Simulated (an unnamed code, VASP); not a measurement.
One calculation of Sn, two programs

Contents of INCAR:

```
SYSTEM = Sn
PREC = Accurate
ENCUT = 600
EDIFF = 1E-6
ISMEAR = 0
SIGMA = 0.1
LREAL = .False.
LASPH = .True.
NELM = 80
ALGO = Normal
ISIF = 3
LWAVE = .False.
LCHARG = .False.
GGA = PS
IBRION = 2
NSW = 80
EDIFFG = -0.01
```

File KPOINTS:

```
Automatic mesh
0
Gamma
  12 12 12
  0 0 0
```

POSCAR

```
Sn
1.0
    0.0000000000      3.1311609358      3.1311609358
    3.1311609358      0.0000000000      3.1311609358
    3.1311609358      3.1311609358      0.0000000000
Sn
2
Direct
    0.5000000000      0.5000000000      0.5000000000
    0.7500000000      0.7500000000      0.7500000000
```

Input for the unnamed code:

```yaml
crystal:
  lattice:
    - [0.0, 3.1311609358, 3.1311609358]
    - [3.1311609358, 0.0, 3.1311609358]
    - [3.1311609358, 3.1311609358, 0.0]
  atoms:
    - { symbol: Sn, position: [0.5, 0.5, 0.5] }
    - { symbol: Sn, position: [0.75, 0.75, 0.75] }
basis:
  ecutwfc: 420
kpoints:
  mp_grid: { grid: [12, 12, 12] }
hamiltonian:
  xc: pbesol
scf:
  occupations: { method: gaussian, width: 0.1 }
output:
  forces: true
  stress: true
  eigenvalues: true
relax:
  adjacent_minimum: "off"
  f_tol: 0.01
  max_steps: 60
  cell: { stress_tol: 0.1 }
```

Alike in both runs: task relaxation of cell and atoms; functional PBEsol; k mesh 12 × 12 × 12; occupations gaussian, width 0.1 eV; no spin polarisation.

|  | VASP | unnamed code |
| --- | --- | --- |
| version | VASP 6.6.1 | unnamed code |
| potentials or method | VASP PAW PBE potentials, release 64 (Sn_d) | scalar-relativistic, plane waves, PAW |
| plane-wave cutoff (eV) | 600 | 420 |
| valence electrons in the cell | 28 | 28 |

```tsv
	VASP	unnamed code	unnamed code less VASP
gap on the k mesh at the Fermi level, each at its own relaxed structure (eV)	none	none	-
relaxed volume (Å³/atom)	34.91	34.98	+0.067
relaxed length of the cell vector where the two differ most in proportion (Å)	4.622	4.625	+0.0030
```

VASP's potentials were made for PBE, not for PBEsol. A gap of «none» marks a metal or a gap that the smearing closes.

Cost of the runs:

- unnamed code: 6.8 s of wall time on 1 thread of an AMD EPYC 9R45 (Zen 5), started by `dft run input.yaml --threads 1 --pin off --max-ram 2560MiB --backend cpu --events-out ev --progress --plain --runs-dir out`.

Each run was timed once on a shared host, so it is rough. The unnamed code's time covers its whole relaxation, of 5 steps. The unnamed code was a development build. These times show the scale of the cost.
